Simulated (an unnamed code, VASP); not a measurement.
**One calculation of InP, two programs**

The input INCAR:

```
PREC     = Accurate       # precision mode
ENCUT    = 400            # plane-wave cutoff, eV
EDIFF    = 1E-6           # SCF threshold, eV
ISMEAR   = 0              # smearing method
SIGMA    = 0.05           # smearing width, eV
LREAL    = F              # projectors in reciprocal space
LASPH    = T              # aspherical terms in the spheres
NELM     = 120            # most SCF steps
ALGO     = Normal         # electronic algorithm
ISIF     = 2              # what is computed and relaxed
LWAVE    = F              # write WAVECAR
LCHARG   = F              # write CHGCAR
LDIPOL   = T            
IDIPOL   = 3            
DIPOL    = 0.5 0.5 0.378
GGA      = PE             # functional
IVDW     = 12             # dispersion correction
NBANDS   = 26             # bands
GGA_COMPAT= F            
NELMDL   = -8
```

Contents of KPOINTS:

```
regular mesh
0
Gamma
  9 9 1
```

The input POSCAR:

```
InP
1.0
    4.2027845881      0.0000000000      0.0000000000
   -2.1013922941      3.6397182199      0.0000000000
    0.0000000000      0.0000000000     18.5084778349
In P
2 2
Direct
    0.3333333333      0.6666666667      0.2703754983
    0.0000000000      1.0000000000      0.5126557635
    0.6666666667      0.3333333333      0.2431318253
    0.3333333333      0.6666666667      0.4854120905
```

Input for the unnamed code:

```yaml
crystal:
  lattice:
    - [4.2027845881, 0.0, 0.0]
    - [-2.1013922941, 3.6397182199, 0.0]
    - [0.0, 0.0, 18.5084778349]
  atoms:
    - { symbol: In, position: [0.3333333333, 0.6666666667, 0.2703754983] }
    - { symbol: P, position: [0.6666666667, 0.3333333333, 0.2431318253] }
    - { symbol: In, position: [0.0, 1.0, 0.5126557635] }
    - { symbol: P, position: [0.3333333333, 0.6666666667, 0.4854120905] }
basis:
  ecutwfc: 420
kpoints:
  mp_grid: { grid: [9, 9, 1] }
hamiltonian:
  xc: pbe
  pseudopotentials: { kind: paw, paw: { folder: soft_1 } }
  dispersion: d3bj
scf:
  occupations: { method: gaussian, width: 0.05 }
output:
  forces: true
  eigenvalues: true
efield:
  axis: 3
  dipole_correction: true
  ramp_width: 0.04
```

Alike in both runs: task single point; functional PBE; dispersion D3(BJ); k mesh 9 × 9 × 1; occupations gaussian, width 0.05 eV; no spin polarisation.

|  | VASP | unnamed code |
| --- | --- | --- |
| version | VASP 6.6.1 | unnamed code |
| potentials or method | VASP PAW PBE potentials, release 64 (In_d, P), cutoff 400 eV | scalar-relativistic, plane waves, PAW |
| valence electrons in the cell | 36 | 36 |

VASP gave:

| Item | Value |
| --- | --- |
| gap on the k mesh at the Fermi level (eV) | 0.09 |
| least direct gap on the mesh (eV) | 0.23 |
| rms of the force components (eV/Å) | 0.070 |

Problem. Which values does the unnamed code return?

Solution. gap on the k mesh at the Fermi level (eV): 0.08; least direct gap on the mesh (eV): 0.24; rms of the force components (eV/Å): 0.071.

Time and hardware:

- unnamed code: 4.2 s of wall time on 1 thread of an Intel Xeon 6975P-C (Granite Rapids), started by `dft run input.yaml --threads 1 --pin off --max-ram 3072MiB --backend cpu --events-out ev --progress --plain --runs-dir out`.

Each run was timed once on a shared host, so it is rough. A time includes anything else that the run computed. The unnamed code was a development build. These times show the scale of the cost.
